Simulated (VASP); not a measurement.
Here is a VASP 6.6.1 calculation.

Contents of INCAR:

```
SYSTEM = Zr2SbH
  PREC = Accurate
  ENCUT = 520
  EDIFF = 1E-6
  ISMEAR = 0
  SIGMA = 0.1
  LREAL = .FALSE.
  LASPH = .TRUE.
  NELM = 80
  ALGO = Normal
  ISIF = 2
  LWAVE = .FALSE.
  LCHARG = .TRUE.
  GGA = PE
  LELF = .TRUE.
  LVHAR = .TRUE.
  NBANDS = 23
```

KPOINTS

```
regular mesh
0
G
  18 18 6
  0 0 0
```

POSCAR

```
Zr2SbH
1.0
    3.2652511865      0.0000000000      0.0000000000
   -1.6326255933      2.8277904773      0.0000000000
    0.0000000000      0.0000000000      7.6717453125
Zr Sb H
2 1 1
Direct
    0.0000000000      0.0000000000      0.8093473581
    0.0000000000      0.0000000000      0.1906526419
    0.6666666667      0.3333333333      0.5000000000
    0.3333333333      0.6666666667      0.0000000000
```

Potentials or basis: VASP PAW PBE potentials, release 64 (Zr_sv, Sb, H).

Run with:

```console
$ cat potpaw_PBE.64/Zr_sv/POTCAR potpaw_PBE.64/Sb/POTCAR potpaw_PBE.64/H/POTCAR > POTCAR
$ mpirun -np 1 vasp_std > vasp.out
```

Q: Predict the pressure.

A: 0.0 GPa.

Q: Estimate the band gap on the k mesh.

A: Zero (bands 15 and 16 overlap by 1.19 eV).

Forces on the atoms (eV/Å):
```
Zr   0.000  0.000 -0.006
Zr   0.000  0.000  0.006
Sb   0.000  0.000  0.000
H    0.000  0.000  0.000
```

Caveat: spin-orbit coupling is left out, which moves the levels of the heavy elements.

Cost: the PBE single point behind this (4 atoms in its input) took 2 min on one MPI rank of AMD EPYC 9R45 (Zen 5). The host was shared with other jobs.
